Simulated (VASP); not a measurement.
# ZrS2 in VASP: single point with PBE+D3(BJ)

Aim: the single point of ZrS2 with PBE+D3(BJ).

Program: VASP 6.6.1. These are calculated values, not measurements. Logs are shortened: lines on timing, memory, paths and dates and some standing lists are left out, and cuts for length are marked.

**1. The cell of the first run**

The cell holds a slab with vacuum, 3 atoms: a = 3.609 Å, b = 3.609 Å, c = 22.500 Å, α = 90.00°, β = 90.00°, γ = 120.00°.

**2. Single point, PBE+D3(BJ)**

INCAR

```
SYSTEM = ZrS2
ALGO = Normal
DIPOL = 0.5 0.5 0.405
EDIFF = 1E-6
ENCUT = 400
GGA = PE
GGA_COMPAT = .False.
IDIPOL = 3
ISIF = 2
ISMEAR = 0
IVDW = 12
LASPH = .True.
LCHARG = .False.
LDIPOL = .True.
LREAL = .False.
LWAVE = .False.
NBANDS = 19
NELM = 120
NELMDL = -8
PREC = Accurate
SIGMA = 0.04
```

KPOINTS

```
k-points
0
Gamma
  12 12 1
  0 0 0
```

POSCAR

```
ZrS2
1.0
    3.6093869210      0.0000000000      0.0000000000
   -1.8046934605      3.1258207657      0.0000000000
    0.0000000000      0.0000000000     22.5000000000
S Zr
2 1
Direct
    0.3333333333      0.6666666667      0.3394479074
    0.6666666667      0.3333333333      0.4710705861
    0.0000000000      0.0000000000      0.4049646892
```

Potentials or basis: VASP PAW PBE potentials, release 64 (S, Zr_sv).

Started as:

```sh
$ cat potpaw_PBE.64/S/POTCAR potpaw_PBE.64/Zr_sv/POTCAR > POTCAR
$ mpirun -np 1 vasp_std > vasp.out
```

OUTCAR:

```text
SYSTEM = ZrS2
   EDIFF = 1E-6
   ENCUT = 400
   GGA = PE
   ISIF = 2
   ISMEAR = 0
   IVDW = 12
   LASPH = .True.
   LREAL = .False.
   NELM = 120
   NELMDL = -8
   PREC = Accurate
 IVDW          = 12

 ion  position               nearest neighbor table
   1  0.333  0.667  0.339-   3 2.55   3 2.55   3 2.55
   2  0.667  0.333  0.471-   3 2.56   3 2.56   3 2.56
   3  0.000  0.000  0.405-   1 2.55   1 2.55   1 2.55   2 2.56   2 2.56   2 2.56

  LATTYP: Found a hexagonal cell.
 ALAT       =     3.6093869210
 C/A-ratio  =     6.2337456450

  Lattice vectors:

 A1 = (   3.6093869210,   0.0000000000,   0.0000000000)
 A2 = (  -1.8046934605,   3.1258207657,   0.0000000000)
 A3 = (   0.0000000000,   0.0000000000,  22.5000000000)

Analysis of symmetry for initial positions (statically):
=====================================================================
 Subroutine PRICEL returns:
 Original cell was already a primitive cell.

 Routine SETGRP: Setting up the symmetry group for a
 hexagonal supercell.

 Subroutine GETGRP returns: Found  6 space group operations
 (whereof  6 operations were pure point group operations)
 out of a pool of 24 trial point group operations.

The static configuration has the point symmetry C_3v.

Analysis of symmetry for dynamics (positions and initial velocities):
=====================================================================
 Subroutine PRICEL returns:
 Original cell was already a primitive cell.

 Routine SETGRP: Setting up the symmetry group for a
 hexagonal supercell.

 Subroutine GETGRP returns: Found  6 space group operations
 (whereof  6 operations were pure point group operations)
 out of a pool of 24 trial point group operations.

The dynamic configuration has the point symmetry C_3v.

 Subroutine INISYM returns: Found  6 space group operations
 (whereof  6 operations are pure point group operations),
 and found     1 'primitive' translations

----------------------------------------------------------------------------------------

                                     Primitive cell

  volume of cell :     253.8517

  direct lattice vectors                    reciprocal lattice vectors
     3.609386921  0.000000000  0.000000000     0.277055362  0.159957988  0.000000000
    -1.804693461  3.125820766  0.000000000     0.000000000  0.319915976  0.000000000
     0.000000000  0.000000000 22.500000000     0.000000000  0.000000000  0.044444444
[... 85 lines left out ...]
   NFREE  =      0    steps in history (QN), initial steepest desc. (CG)
   ISIF   =      2    stress and relaxation
   ISYM   =      2    0-nonsym 1-usesym 2-fastsym
   POTIM  = 0.5000    time-step for ionic-motion
   TEBEG  =    0.0;   TEEND  =   0.0 temperature during run
   PSTRESS=    0.0 pullay stress
   NELECT =      24.0000    total number of electrons
   NUPDOWN=      -1.0000    fix difference up-down
   EMIN   =  10.00;   EMAX   =-10.00  energy-range for DOS
   EFERMI =   0.00;   METHOD = LEGACY
   ISMEAR =     0;   SIGMA  =   0.04  broadening in eV -4-tet -1-fermi 0-gaus
   EFERMI_NEDOS =   21; number of points for ismear=-14 and -15
   IALGO  =     38    algorithm
   IMIX   =      4    mixing-type and parameters
     AMIX     =   0.40;   BMIX     =  1.00
     AMIX_MAG =   1.60;   BMIX_MAG =  1.00
  volume/ion in A,a.u.               =      84.62       571.03
  Fermi-wavevector in a.u.,A,eV,Ry     =   0.745793  1.409345  7.567668  0.556208
  Thomas-Fermi vector in A             =   1.841464
   LORBIT       =      0    0 simple, 1 ext, 2 COOP (PROOUT), +10 PAW based schemes
   GGA     = PE    functional components
   LHFCALC =     F    Hartree Fock is set to
   AEXX    =    0.0000 exact exchange contribution
   IVDW    =    12    specifies the selected vdW correction
   LEPSILON=     F    determine dielectric tensor
   LRPA    =     F    only Hartree local field effects (RPA)
 non-spin polarized calculation
 Gauss-broadening in eV      SIGMA  =   0.04
  energy-cutoff  :      400.00
  volume of cell :      253.85
 maximum number of plane-waves:      4632
 NGX is ok and might be reduce to    24
   NGX = 11   NGY = 11   NGZ = 73

 dipolmoment           0.000000      0.000000     -0.000001 electrons x Angstroem

 number of electron      24.0000004 magnetization

 dipolmoment           0.000000      0.000000      0.002641 electrons x Angstroem

 Free energy of the ion-electron system (eV)
  ---------------------------------------------------
  ext. energy  EPLUGINS =         0.00000000
  ---------------------------------------------------
  free energy    TOTEN  =       -21.40427694 eV

  energy without entropy =      -21.40427694  energy(sigma->0) =      -21.40427694

 E-fermi :  -3.0495     XC(G=0):  -2.9875

 val. band max:       -3.3932528609   @ k =   0.0000   0.0000   0.0000
 cond. band min:      -2.4372917330   @ k =   0.5000  -0.0000   0.0000
 fundamental gap:      0.9559611279
 Fermi energy:        -3.0494564291

 k-point     1 :       0.0000    0.0000    0.0000
  band No.  band energies     occupation
      1     -52.2494      2.00000
      2     -30.3258      2.00000
      3     -30.1552      2.00000
      4     -30.1552      2.00000
      5     -15.9325      2.00000
      6     -14.7976      2.00000
[... 395 lines left out ...]
      6     -14.6926      2.00000
[... 11 lines left out ...]
     18       5.1214      0.00000
     19       5.7153      0.00000

------------------------ aborting loop because EDIFF is reached ----------------------------------------

 vacuum level on the upper side and lower side of the slab       (xc-potential included)        -0.113        -0.154

 Edisp (eV)   -0.75133

 E8    (eV) :    -0.3408

  FORCE on cell =-STRESS in cart. coord.  units (eV):
  Direction    XX          YY          ZZ          XY          YZ          ZX
  --------------------------------------------------------------------------------------
  -------------------------------------------------------------------------------------
  Total       0.61687     0.61687    -0.15719     0.00000     0.00000     0.00000
  in kB       3.89336     3.89336    -0.99213     0.00000     0.00000     0.00000
  external pressure =        2.26 kB  Pullay stress =        0.00 kB

 VOLUME and BASIS-vectors are now :
 -----------------------------------------------------------------------------
  energy-cutoff  :      400.00
  volume of cell :      253.85
      direct lattice vectors                 reciprocal lattice vectors
     3.609386921  0.000000000  0.000000000     0.277055362  0.159957988  0.000000000
    -1.804693461  3.125820766  0.000000000     0.000000000  0.319915976  0.000000000
     0.000000000  0.000000000 22.500000000     0.000000000  0.000000000  0.044444444

 POSITION                                       TOTAL-FORCE (eV/Angst)
 -----------------------------------------------------------------------------------
     -0.00000      2.08388      7.63758         0.000000     -0.000000     -0.018734
      1.80469      1.04194     10.59909        -0.000000      0.000000     -0.093195
      0.00000      0.00000      9.11171        -0.000000      0.000000      0.111929
 -----------------------------------------------------------------------------------
    total drift:                                0.000000     -0.000000      0.000090

  FREE ENERGIE OF THE ION-ELECTRON SYSTEM (eV)
  ---------------------------------------------------
  free  energy   TOTEN  =       -22.1556061660 eV

  energy  without entropy=      -22.1556061660  energy(sigma->0) =      -22.15560617

 vacuum level on the upper side and lower side of the slab         2.804         2.761
```

It took 48 s on 1 thread of Intel Xeon 6975P-C (Granite Rapids), shared host; peak memory 0.3 GiB.

Results:

```yaml
Free_energy: -22.1556 eV
Largest_force: 0.112 eV/Å
Band_gap_on_the_k_mesh: 0.96 eV (least direct gap 1.67 eV)
Dispersion_energy_per_atom: -0.250 eV
```

Forces on the atoms (eV/Å):
```
S    0.000  0.000 -0.019
S    0.000  0.000 -0.093
Zr   0.000  0.000  0.112
```
